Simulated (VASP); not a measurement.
# H3W8C3S16 in VASP: a series of runs, part 2 of 2

VASP 6.6.1. The steps go on from the part before.

**3. Single point, RPBE**

The input, INCAR:

```
PREC     = Accurate       # precision mode
ENCUT    = 520            # plane-wave cutoff, eV
EDIFF    = 1E-6           # SCF threshold, eV
ISMEAR   = 0              # smearing method
SIGMA    = 0.03           # smearing width, eV
LREAL    = Auto         
LASPH    = T              # aspherical terms in the spheres
NELM     = 120            # most SCF steps
ALGO     = Normal         # electronic algorithm
ISIF     = 2              # what is computed and relaxed
LWAVE    = F              # write WAVECAR
LCHARG   = F              # write CHGCAR
GGA      = RP             # functional
NBANDS   = 259            # bands
GGA_COMPAT= F            
NELMDL   = -8
```

The input, KPOINTS:

```
Automatic mesh
0
Gamma
  1 1 1
```

The input, POSCAR:

```
H3W8C3S16
1.0
   12.6120000000      0.0000000000      0.0000000000
   -6.3060000000     10.9223123925      0.0000000000
    0.0000000000      0.0000000000     18.6400000000
W S C H
16 32 6 6
Direct
    0.0009040900      0.0005052900      0.2181800500
    0.0008470800      0.2505195500      0.2182708400
    0.0008846600      0.5005123800      0.2181813400
    0.0008024200      0.7504497200      0.2182379000
    0.2508793500      0.0005376300      0.2183879900
    0.2509117700      0.2504978600      0.2181767500
    0.2508668100      0.5005243800      0.2181737100
    0.2508679400      0.7504687700      0.2183861200
    0.5009017800      0.0005376500      0.2183831400
    0.5009018100      0.2505556100      0.2182348200
    0.5008640900      0.5004552200      0.2178821500
    0.5008728300      0.7504728800      0.2182310900
    0.7508853500      0.0005505600      0.2181767100
    0.7508906300      0.2505118600      0.2181813700
    0.7509138000      0.5005097200      0.2178867100
    0.7509252800      0.7504802500      0.2178829800
    0.1674912000      0.0839144600      0.3027816900
    0.1676170500      0.0837809400      0.1337730700
    0.1676379600      0.3338785500      0.3026972600
    0.1674761500      0.3337936000      0.1337587100
    0.1674715500      0.5837044700      0.3027804900
    0.1675874000      0.5839611500      0.1337704900
    0.1673584000      0.8337443600      0.3028381200
    0.1676312600      0.8338829200      0.1339076400
    0.4176420000      0.0840342400      0.3028558900
    0.4174982300      0.0837594800      0.1338844300
    0.4176583400      0.3341280700      0.3026055700
    0.4174469600      0.3335705900      0.1335824100
    0.4176540900      0.5836223200      0.3025755000
    0.4174408700      0.5839563200      0.1336052400
    0.4176369400      0.8337682200      0.3028465400
    0.4174930300      0.8339046200      0.1338869900
    0.6676692200      0.0839236700      0.3027769300
    0.6674223300      0.0838062300      0.1337736500
    0.6677386300      0.3341479400      0.3025886000
    0.6674120400      0.3335975800      0.1336093800
    0.6675402900      0.5838067800      0.3018075100
    0.6675455000      0.5838039900      0.1332703800
    0.6677630500      0.8337273100      0.3025548900
    0.6674252500      0.8339431600      0.1336300600
    0.9175156100      0.0837552100      0.3027131500
    0.9175952200      0.0839106900      0.1337482000
    0.9174978500      0.3339061200      0.3027311400
    0.9175710000      0.3338318200      0.1337335500
    0.9172452200      0.5836291800      0.3026069900
    0.9178009100      0.5839678400      0.1335944500
    0.9172651400      0.8337316000      0.3026017900
    0.9178234500      0.8339510800      0.1335965300
    0.7326121800      0.7117898000      0.4687211500
    0.7953646900      0.6466199200      0.4686933800
    0.7302182800      0.5187083900      0.4687261700
    0.6022923800      0.4559467900      0.4686865100
    0.5395158700      0.5210776900      0.4687047500
    0.6047058500      0.6490044900      0.4686842100
    0.7834268300      0.8116303100      0.4679307200
    0.8952136600      0.6956433600      0.4679309800
    0.7791914400      0.4678437200      0.4679465300
    0.5515321000      0.3560966800      0.4679178400
    0.4396787700      0.4721318400      0.4679131800
    0.5556577800      0.6998048900      0.4679002200
```

Potentials or basis: VASP PAW PBE potentials, release 64 (W_sv, S, C, H).

Launch:

```sh
> cat potpaw_PBE.64/W_sv/POTCAR potpaw_PBE.64/S/POTCAR potpaw_PBE.64/C/POTCAR potpaw_PBE.64/H/POTCAR > POTCAR
> mpirun -np 1 vasp_gam > vasp.out
```

Run time: 64 min. Hardware: 1 thread of Intel Xeon 8259CL, shared host; peak memory 2.1 GiB.

It converged, with:

```yaml
Free_energy: -434.2926 eV
Largest_force: 0.285 eV/Å
Band_gap_on_the_k_mesh: 2.42 eV
```

Forces in eV/Å, atoms in the order of the input:
```
W    0.003  0.003 -0.007
W    0.008 -0.002 -0.004
W    0.004  0.004 -0.007
W    0.008  0.006 -0.014
W   -0.002 -0.004 -0.004
W   -0.007 -0.007 -0.007
W   -0.002 -0.001 -0.007
W   -0.004  0.002 -0.004
W    0.001 -0.001 -0.004
W    0.000 -0.004 -0.015
W   -0.002  0.005 -0.034
W    0.004  0.003 -0.015
W   -0.004 -0.005 -0.007
W   -0.006 -0.006 -0.007
W   -0.004 -0.005 -0.033
W   -0.011  0.005 -0.033
S   -0.001  0.000  0.274
S    0.001  0.001 -0.276
S   -0.007 -0.003  0.272
S    0.001  0.003 -0.278
S    0.001  0.000  0.274
S    0.003  0.001 -0.277
S    0.006  0.003  0.272
S    0.002  0.001 -0.276
S    0.000 -0.008  0.270
S    0.002  0.000 -0.274
S   -0.021 -0.034  0.200
S   -0.001  0.002 -0.277
S   -0.041  0.002  0.203
S    0.000  0.000 -0.280
S   -0.004  0.002  0.270
S    0.003  0.000 -0.274
S    0.002 -0.001  0.274
S    0.003  0.000 -0.277
S    0.021 -0.035  0.203
S    0.002  0.001 -0.281
S    0.002  0.003  0.098
S    0.000  0.001 -0.285
S   -0.021  0.035  0.206
S    0.002  0.001 -0.282
S   -0.002  0.007  0.270
S   -0.001  0.000 -0.276
S    0.006 -0.005  0.269
S    0.001  0.000 -0.275
S    0.039  0.000  0.200
S    0.000  0.000 -0.279
S    0.019  0.033  0.200
S   -0.001  0.000 -0.278
C    0.000  0.246  0.109
C    0.218  0.123  0.118
C    0.206 -0.124  0.109
C    0.008 -0.249  0.114
C   -0.210 -0.116  0.109
C   -0.228  0.116  0.115
H    0.003  0.026  0.037
H    0.024  0.011  0.036
H    0.024 -0.013  0.037
H   -0.005 -0.025  0.036
H   -0.022 -0.014  0.036
H   -0.020  0.017  0.037
```

Levels at points of the mesh, in eV from the valence-band top:
| k point | band 221 | band 222 | band 223 | band 224 | band 225 | band 226 |
| --- | --- | --- | --- | --- | --- | --- |
| (0.00, 0.00, 0.00) | -0.44 | -0.44 | 0.00 | 2.42 | 2.42 | 2.42 |

Caveat: the k points lie up to 0.58 Å⁻¹ apart; the PAW data sets were made with another functional, which shifts forces and pressure a little; spin-orbit coupling is left out, which moves the levels of the heavy elements.

**4. Single point, PBEsol**

The input, INCAR:

```
SYSTEM = H3W8C3S16
PREC     = Accurate       ! precision mode
ENCUT    = 520            ! plane-wave cutoff, eV
EDIFF    = 1E-6           ! SCF threshold, eV
ISMEAR   = 0              ! smearing method
SIGMA    = 0.03           ! smearing width, eV
LREAL    = Auto         
LASPH    = .True.         ! aspherical terms in the spheres
NELM     = 120            ! most SCF steps
ALGO     = Normal         ! electronic algorithm
ISIF     = 2              ! what is computed and relaxed
LWAVE    = .False.        ! write WAVECAR
LCHARG   = .False.        ! write CHGCAR
GGA      = PS             ! functional
NBANDS   = 259            ! bands
GGA_COMPAT= .False.      
NELMDL   = -8
```

The input, KPOINTS:

```
regular mesh
0
Gamma
  1 1 1
  0 0 0
```

POSCAR is that of step 3.

Launch:

```sh
> cat potpaw_PBE.64/W_sv/POTCAR potpaw_PBE.64/S/POTCAR potpaw_PBE.64/C/POTCAR potpaw_PBE.64/H/POTCAR > POTCAR
> mpirun -np 1 vasp_gam > vasp.out
```

Wall time 41 min (1 thread of AMD EPYC 7R43 (Zen 3), shared host); peak memory 2.1 GiB.

It converged, with:

| Property | Result |
| --- | --- |
| Free energy | -482.4783 eV |
| Largest force | 0.272 eV/Å |
| Band gap on the k mesh | 2.41 eV |

Forces in eV/Å, atoms in the order of the input:
```
W    0.004  0.004 -0.005
W    0.008 -0.002 -0.003
W    0.005  0.004 -0.005
W    0.008  0.007 -0.011
W   -0.002 -0.004 -0.004
W   -0.007 -0.009 -0.005
W   -0.004  0.000 -0.005
W   -0.004  0.002 -0.004
W    0.001 -0.001 -0.004
W    0.000 -0.004 -0.012
W   -0.001  0.005 -0.025
W    0.003  0.003 -0.012
W   -0.005 -0.004 -0.005
W   -0.006 -0.008 -0.005
W   -0.004 -0.005 -0.024
W   -0.011  0.004 -0.024
S   -0.001  0.000 -0.269
S    0.001  0.001  0.265
S   -0.005 -0.002 -0.268
S    0.001  0.003  0.263
S    0.001  0.000 -0.269
S    0.003  0.000  0.264
S    0.004  0.002 -0.269
S    0.001  0.001  0.265
S    0.000 -0.006 -0.272
S    0.002  0.001  0.267
S   -0.002  0.001 -0.267
S   -0.001  0.002  0.265
S   -0.001  0.000 -0.264
S    0.000  0.000  0.262
S   -0.003  0.001 -0.271
S    0.003 -0.001  0.267
S    0.003 -0.001 -0.268
S    0.003  0.000  0.264
S    0.003  0.001 -0.264
S    0.002  0.001  0.261
S    0.002  0.003 -0.189
S    0.000  0.001  0.258
S    0.000  0.001 -0.261
S    0.001  0.000  0.259
S   -0.002  0.004 -0.271
S   -0.001  0.000  0.265
S    0.004 -0.004 -0.272
S    0.001  0.000  0.267
S   -0.001 -0.001 -0.267
S    0.000  0.001  0.263
S   -0.002 -0.001 -0.267
S   -0.001  0.000  0.264
C   -0.005 -0.239  0.002
C   -0.206 -0.116  0.013
C   -0.212  0.123  0.003
C    0.013  0.237  0.009
C    0.213  0.122  0.003
C    0.190 -0.132  0.010
H    0.004  0.129  0.017
H    0.113  0.061  0.017
H    0.112 -0.065  0.017
H   -0.006 -0.127  0.017
H   -0.111 -0.064  0.017
H   -0.108  0.068  0.017
```

Levels at points of the mesh, in eV from the valence-band top:
| k point | band 221 | band 222 | band 223 | band 224 | band 225 | band 226 |
| --- | --- | --- | --- | --- | --- | --- |
| (0.00, 0.00, 0.00) | -0.44 | -0.44 | 0.00 | 2.41 | 2.41 | 2.41 |

Caveat: the k points lie up to 0.58 Å⁻¹ apart; the PAW data sets were made with another functional, which shifts forces and pressure a little; spin-orbit coupling is left out, which moves the levels of the heavy elements.

**5. Summary**

```tsv
level	dipole correction	gap on the mesh (eV)	largest force (eV/Å)
PBE+D3(BJ)	yes	2.41	0.03
RPBE	no	2.42	0.29
PBEsol	no	2.41	0.27
```

Alike in all rows: task single point; potentials or basis VASP PAW PBE potentials, release 64 (W_sv, S, C, H); no spin polarisation; cell as given; k mesh 1 × 1 × 1; cutoff (eV) 520; smearing gaussian 0.03 eV.

Caveats: all runs use coarse meshes; spin-orbit coupling is left out, which moves the levels of the heavy elements; the PAW data sets were made with another functional, which shifts forces and pressure a little (at least some runs).

Total energies depend on the potentials used, so only differences within one code and one set of settings carry meaning.
